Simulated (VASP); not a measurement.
# AlGaAs2 (P-4m2) in VASP: a series of runs, part 2 of 2

VASP 6.6.1. The steps go on from the part before.

### Step 3. Single point, r2SCAN (volume changed by -3%)

Input file POSCAR:

```
AlGaAs2
1.0
    3.9749481300      0.0000000000      0.0000000000
    0.0000000000      3.9749481300      0.0000000000
    0.0000000000      0.0000000000      5.6051045022
Al As Ga
1 2 1
Direct
    0.0000000000      0.0000000000      0.0000000000
    0.0000000000      0.5000000000      0.2492713590
    0.5000000000      0.0000000000      0.7507286410
    0.5000000000      0.5000000000      0.5000000000
```

Input file INCAR.step1:

```
PREC = Accurate ; ENCUT = 520
ISMEAR = 0 ; SIGMA = 0.01
LREAL = F ; LASPH = T
NELM = 60 ; NBANDS = 21
GGA = PE ; ALGO = Normal
EDIFF = 1E-4 ; LWAVE = T
LCHARG = F
```

Input file INCAR.step2:

```
PREC = Accurate ; ENCUT = 520
EDIFF = 1E-6 ; ISMEAR = 0
SIGMA = 0.01 ; LREAL = F
LASPH = T ; NELM = 60
ALGO = Normal ; ISIF = 2
LWAVE = F ; LCHARG = F
METAGGA = R2SCAN ; LMIXTAU = T
NBANDS = 21 ; ISTART = 1
```

Input file KPOINTS:

```
Automatic mesh
0
Gamma
  6 6 4
```

Potentials or basis: VASP PAW PBE potentials, release 64 (Al, As, Ga_d).

Run with:

```sh
cat potpaw_PBE.64/Al/POTCAR potpaw_PBE.64/As/POTCAR potpaw_PBE.64/Ga_d/POTCAR > POTCAR
cp INCAR.step1 INCAR
mpirun -np 1 vasp_std > vasp.out
cp INCAR.step2 INCAR
mpirun -np 1 vasp_std > vasp.out
```

OUTCAR:

```text
PREC = Accurate
   ENCUT = 520
   EDIFF = 1E-6
   ISMEAR = 0
   LREAL = F
   LASPH = T
   NELM = 60
   ISIF = 2
   METAGGA = R2SCAN
   ISTART = 1

 ion  position               nearest neighbor table
   1  0.000  0.000  0.000-   2 2.43   3 2.43   2 2.43   3 2.43
   2  0.000  0.500  0.249-   1 2.43   1 2.43   4 2.43   4 2.43
   3  0.500  0.000  0.751-   1 2.43   1 2.43   4 2.43   4 2.43
   4  0.500  0.500  0.500-   2 2.43   3 2.43   3 2.43   2 2.43

  LATTYP: Found a simple tetragonal cell.
 ALAT       =     3.9749481300
 C/A-ratio  =     1.4101075835

  Lattice vectors:

 A1 = (   3.9749481300,   0.0000000000,   0.0000000000)
 A2 = (   0.0000000000,   3.9749481300,   0.0000000000)
 A3 = (   0.0000000000,   0.0000000000,   5.6051045022)

Analysis of symmetry for initial positions (statically):
=====================================================================
 Subroutine PRICEL returns:
 Original cell was already a primitive cell.

 Routine SETGRP: Setting up the symmetry group for a
[... 165 lines left out ...]
 Free energy of the ion-electron system (eV)
  ---------------------------------------------------
  ext. energy  EPLUGINS =         0.00000000
  ---------------------------------------------------
  free energy    TOTEN  =       -49.70618513 eV

  energy without entropy =      -49.70618513  energy(sigma->0) =      -49.70618513

 E-fermi :   3.9857     XC(G=0):  -9.9480

 val. band max:        3.8630247154   @ k =   0.0000   0.0000   0.0000
 cond. band min:       5.4192206958   @ k =   0.5000   0.0000   0.5000
 fundamental gap:      1.5561959804
 Fermi energy:         3.9856822597

 k-point     1 :       0.0000    0.0000    0.0000
  band No.  band energies     occupation
      1     -11.2502      2.00000
      2     -11.1604      2.00000
      3     -11.1604      2.00000
      4     -11.1099      2.00000
      5     -11.0840      2.00000
      6      -9.0458      2.00000
[... 565 lines left out ...]
     20      12.1937      0.00000
     21      12.3190      0.00000

 [... further k-points ...]
[... 5 lines left out ...]
  --------------------------------------------------------------------------------------
  -------------------------------------------------------------------------------------
  Total        1.3522350      1.3522350      1.3415046      0.0000000      0.0000000      0.0000000
  in kB       24.4633603     24.4633603     24.2692352      0.0000000      0.0000000      0.0000000
  external PRESSURE =      24.3986520 kB  Pullay stress =       0.0000000 kB

 VOLUME and BASIS-vectors are now :
 -----------------------------------------------------------------------------
  energy-cutoff  :      520.00
  volume of cell :       88.56
      direct lattice vectors                 reciprocal lattice vectors
     3.974948130  0.000000000  0.000000000     0.251575610  0.000000000  0.000000000
     0.000000000  3.974948130  0.000000000     0.000000000  0.251575610  0.000000000
     0.000000000  0.000000000  5.605104502     0.000000000  0.000000000  0.178408806

 POSITION                                       TOTAL-FORCE (eV/Angst)
 -----------------------------------------------------------------------------------
      0.00000      0.00000      0.00000         0.000000      0.000000      0.000000
      0.00000      1.98747      1.39719         0.000000      0.000000     -0.007601
      1.98747      0.00000      4.20791         0.000000      0.000000      0.007601
      1.98747      1.98747      2.80255         0.000000     -0.000000      0.000000
 -----------------------------------------------------------------------------------
    total drift:                                0.000000      0.000000      0.000000

  FREE ENERGIE OF THE ION-ELECTRON SYSTEM (eV)
  ---------------------------------------------------
  free  energy   TOTEN  =       -49.7061851271 eV

  energy  without entropy=      -49.7061851271  energy(sigma->0) =      -49.70618513
```

OUTCAR.step1:

```text
PREC = Accurate
   ENCUT = 520
   ISMEAR = 0
   LREAL = F
[... 806 lines left out ...]
      0.00000      0.00000      0.00000        -0.000000      0.000000      0.000000
      0.00000      1.98747      1.39719         0.000000      0.000000     -0.052525
      1.98747      0.00000      4.20791         0.000000      0.000000      0.052525
      1.98747      1.98747      2.80255         0.000000     -0.000000      0.000000
 -----------------------------------------------------------------------------------
    total drift:                                0.000000      0.000000      0.000000

  FREE ENERGIE OF THE ION-ELECTRON SYSTEM (eV)
  ---------------------------------------------------
  free  energy   TOTEN  =       -17.5494157981 eV

  energy  without entropy=      -17.5494157981  energy(sigma->0) =      -17.54941580
```

OSZICAR.step1:

```text
N       E                     dE             d eps       ncg     rms          rms(c)
DAV:   1     0.151676835261E+03    0.15168E+03   -0.11328E+04  1283   0.138E+03
DAV:   2    -0.802125637656E+00   -0.15248E+03   -0.14427E+03  1383   0.337E+02
DAV:   3    -0.174038275127E+02   -0.16602E+02   -0.16329E+02  1533   0.882E+01
DAV:   4    -0.179414821959E+02   -0.53765E+00   -0.53669E+00  1500   0.168E+01
DAV:   5    -0.179547183235E+02   -0.13236E-01   -0.13233E-01  1567   0.246E+00    0.445E+00
DAV:   6    -0.176028456468E+02    0.35187E+00   -0.51069E-01  1957   0.955E+00    0.269E+00
DAV:   7    -0.175470968615E+02    0.55749E-01   -0.26883E-01  1477   0.264E+00    0.784E-01
DAV:   8    -0.175483278980E+02   -0.12310E-02   -0.23686E-02  1496   0.167E+00    0.220E-01
DAV:   9    -0.175493303861E+02   -0.10025E-02   -0.27007E-03  1444   0.499E-01    0.854E-02
DAV:  10    -0.175494157981E+02   -0.85412E-04   -0.17457E-04  1322   0.124E-01
   1 F= -.17549416E+02 E0= -.17549416E+02  d E =-.152612E-28
```

It took 2 min on 1 thread of AMD EPYC 9R45 (Zen 5), shared host; peak memory 0.2 GiB.

What came out:

* Free energy: -49.7062 eV
* Pressure: 2.4 GPa
* Largest force: 0.008 eV/Å
* Band gap on the k mesh: 1.56 eV, indirect (least direct gap 1.69 eV)

Forces on the atoms (eV/Å):
```
Al   0.000  0.000  0.000
As   0.000  0.000 -0.008
As   0.000  0.000  0.008
Ga   0.000  0.000  0.000
```

Caveat: the PAW data sets were made with another functional, which shifts forces and pressure a little. A k mesh can miss the band edges.
